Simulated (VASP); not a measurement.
# CdSe (I-4m2) in VASP: a series of runs, part 2 of 2

VASP 6.6.1.

**3. Single point, PBEsol**

The input, INCAR:

```
SYSTEM = CdSe
PREC     = Accurate       ! precision mode
ENCUT    = 400            ! plane-wave cutoff, eV
EDIFF    = 1E-6           ! SCF threshold, eV
ISMEAR   = -1             ! smearing method
SIGMA    = 0.05           ! smearing width, eV
LREAL    = .False.        ! projectors in reciprocal space
LASPH    = .True.         ! aspherical terms in the spheres
NELM     = 120            ! most SCF steps
ALGO     = Normal         ! electronic algorithm
ISIF     = 2              ! what is computed and relaxed
LWAVE    = .False.        ! write WAVECAR
LCHARG   = .False.        ! write CHGCAR
GGA      = PS             ! functional
NBANDS   = 26             ! bands
GGA_COMPAT= .False.
```

The input, KPOINTS:

```
Automatic mesh
0
Gamma
  6 6 4
  0 0 0
```

The input, POSCAR:

```
CdSe
1.0
    3.0329650000      3.0329650000      0.0000000000
   -3.0329650000      3.0329650000      0.0000000000
    0.0000000000      0.0000000000      6.0905530000
Cd Se
2 2
Direct
    0.0000000000      0.0000000000      0.0000000000
    0.5000000000      0.5000000000      0.5000000000
    0.5000000000      0.0000000000      0.2500000000
    0.0000000000      0.5000000000      0.7500000000
```

Potentials or basis: VASP PAW PBE potentials, release 64 (Cd, Se).

Run with:

```bash
cat potpaw_PBE.64/Cd/POTCAR potpaw_PBE.64/Se/POTCAR > POTCAR
mpirun -np 1 vasp_std > vasp.out
```

OUTCAR:

```text
SYSTEM = CdSe
   PREC = Accurate
   ENCUT = 400
   EDIFF = 1E-6
   ISMEAR = -1
   LREAL = .False.
   LASPH = .True.
   NELM = 120
   ISIF = 2
   GGA = PS

 ion  position               nearest neighbor table
   1  0.000  0.000  0.000-   3 2.63   4 2.63   4 2.63   3 2.63
   2  0.500  0.500  0.500-   3 2.63   4 2.63   3 2.63   4 2.63
   3  0.500  0.000  0.250-   1 2.63   2 2.63   2 2.63   1 2.63
   4  0.000  0.500  0.750-   1 2.63   2 2.63   1 2.63   2 2.63

  LATTYP: Found a simple tetragonal cell.
 ALAT       =     4.2892602372
 C/A-ratio  =     1.4199541793

  Lattice vectors:

 A1 = (   3.0329650000,   3.0329650000,   0.0000000000)
 A2 = (  -3.0329650000,   3.0329650000,   0.0000000000)
 A3 = (   0.0000000000,   0.0000000000,   6.0905530000)

Analysis of symmetry for initial positions (statically):
=====================================================================
 Subroutine PRICEL returns following result:

  LATTYP: Found a body centered tetragonal cell.
 ALAT       =     4.2892602372
 C/A-ratio  =     1.4199541793

  Lattice vectors:

 A1 = (   3.0329650000,   0.0000000000,  -3.0452765000)
[... 184 lines left out ...]

 E-fermi :   1.1260     XC(G=0):  -9.1175

 val. band max:        0.8512933376   @ k =   0.0000   0.0000   0.0000
 cond. band min:       1.3350857042   @ k =   0.0000   0.0000   0.0000
 fundamental gap:      0.4837923666
 Fermi energy:         1.1260030258

 k-point     1 :       0.0000    0.0000    0.0000
  band No.  band energies     occupation
      1     -11.8011      2.00000
      2     -11.2972      2.00000
      3      -7.0808      2.00000
      4      -7.0789      2.00000
      5      -7.0789      2.00000
      6      -6.8874      2.00000
[... 685 lines left out ...]
     25       8.1379      0.00000
     26       8.1379      0.00000

 [... further k-points ...]

------------------------ aborting loop because EDIFF is reached ----------------------------------------

  FORCE on cell =-STRESS in cart. coord.  units (eV):
  Direction    XX          YY          ZZ          XY          YZ          ZX
  --------------------------------------------------------------------------------------
  -------------------------------------------------------------------------------------
  Total        0.1320410      0.1320410      0.0651785      0.0000000     -0.0000000      0.0000000
  in kB        1.8879822      1.8879822      0.9319521      0.0000000     -0.0000000      0.0000000
  external PRESSURE =       1.5693055 kB  Pullay stress =       0.0000000 kB

 VOLUME and BASIS-vectors are now :
 -----------------------------------------------------------------------------
  energy-cutoff  :      400.00
  volume of cell :      112.05
      direct lattice vectors                 reciprocal lattice vectors
     3.032965000  3.032965000  0.000000000     0.164855183  0.164855183  0.000000000
    -3.032965000  3.032965000  0.000000000    -0.164855183  0.164855183  0.000000000
     0.000000000  0.000000000  6.090553000     0.000000000  0.000000000  0.164188703

 POSITION                                       TOTAL-FORCE (eV/Angst)
 -----------------------------------------------------------------------------------
      0.00000      0.00000      0.00000         0.000000     -0.000000     -0.000000
      0.00000      3.03296      3.04528        -0.000000     -0.000000      0.000000
      1.51648      1.51648      1.52264         0.000000      0.000000     -0.000000
     -1.51648      1.51648      4.56791        -0.000000      0.000000     -0.000000
 -----------------------------------------------------------------------------------
    total drift:                               -0.000000      0.000000      0.000000

  FREE ENERGIE OF THE ION-ELECTRON SYSTEM (eV)
  ---------------------------------------------------
  free  energy   TOTEN  =       -12.3463315928 eV

  energy  without entropy=      -12.3462041638  energy(sigma->0) =      -12.34626788
```

OSZICAR:

```text
N       E                     dE             d eps       ncg     rms          rms(c)
DAV:   1     0.207990968757E+03    0.20799E+03   -0.14973E+04  1568   0.101E+03
DAV:   2    -0.273545691998E+01   -0.21073E+03   -0.20466E+03  1764   0.284E+02
DAV:   3    -0.130323504416E+02   -0.10297E+02   -0.10244E+02  1766   0.637E+01
DAV:   4    -0.131070224671E+02   -0.74672E-01   -0.74627E-01  1724   0.514E+00
DAV:   5    -0.131074638340E+02   -0.44137E-03   -0.44133E-03  1782   0.370E-01    0.856E+00
DAV:   6    -0.123888056242E+02    0.71866E+00   -0.12903E+00  1886   0.120E+01    0.682E+00
DAV:   7    -0.123505367931E+02    0.38269E-01   -0.45399E-01  1640   0.352E+00    0.289E+00
DAV:   8    -0.123469442117E+02    0.35926E-02   -0.50798E-02  1614   0.231E+00    0.353E-01
DAV:   9    -0.123462749350E+02    0.66928E-03   -0.73890E-03  1728   0.102E+00    0.103E-01
DAV:  10    -0.123462833873E+02   -0.84523E-05   -0.65576E-04  1614   0.281E-01    0.606E-02
DAV:  11    -0.123463457465E+02   -0.62359E-04   -0.19267E-04  1596   0.961E-02    0.297E-02
DAV:  12    -0.123463302848E+02    0.15462E-04   -0.55556E-05  1676   0.810E-02    0.979E-03
DAV:  13    -0.123463329743E+02   -0.26895E-05   -0.17005E-05  1622   0.187E-02    0.108E-02
DAV:  14    -0.123463315439E+02    0.14304E-05   -0.36235E-06  1610   0.145E-02    0.402E-03
DAV:  15    -0.123463315928E+02   -0.48836E-07   -0.34348E-07   820   0.313E-03
   1 F= -.12346332E+02 E0= -.12346268E+02  d E =-.127429E-03
```

It used 48 s of CPU time on 1 thread of Intel(R) Xeon(R) Processor (Emerald Rapids) (shared host).

What came out:

| Item | Value |
| --- | --- |
| Free energy | -12.3463 eV |
| Pressure | 0.2 GPa |
| Band gap on the k mesh | 0.48 eV |

Levels at points of the mesh, in eV from the valence-band top:
| k point | band 16 | band 17 | band 18 | band 19 | band 20 | band 21 |
| --- | --- | --- | --- | --- | --- | --- |
| (0.00, 0.00, 0.00) | -0.01 | 0.00 | 0.00 | 0.48 | 3.00 | 3.69 |
| (0.50, 0.00, 0.00) | -2.13 | -0.79 | -0.79 | 3.70 | 3.70 | 5.77 |
| (0.50, 0.50, 0.00) | -1.91 | -1.90 | -1.90 | 2.98 | 2.98 | 3.66 |
| (0.00, 0.00, 0.50) | -1.06 | -1.06 | -1.06 | 3.21 | 3.21 | 4.12 |
| (0.50, 0.00, 0.50) | -0.78 | -0.76 | -0.76 | 2.29 | 2.29 | 6.34 |
| (0.50, 0.50, 0.50) | -2.29 | -2.28 | -2.28 | 4.99 | 4.99 | 5.08 |

Caveat: semilocal functionals underestimate gaps, and a narrow one can read as zero; the PAW data sets were made with another functional, which shifts forces and pressure a little.
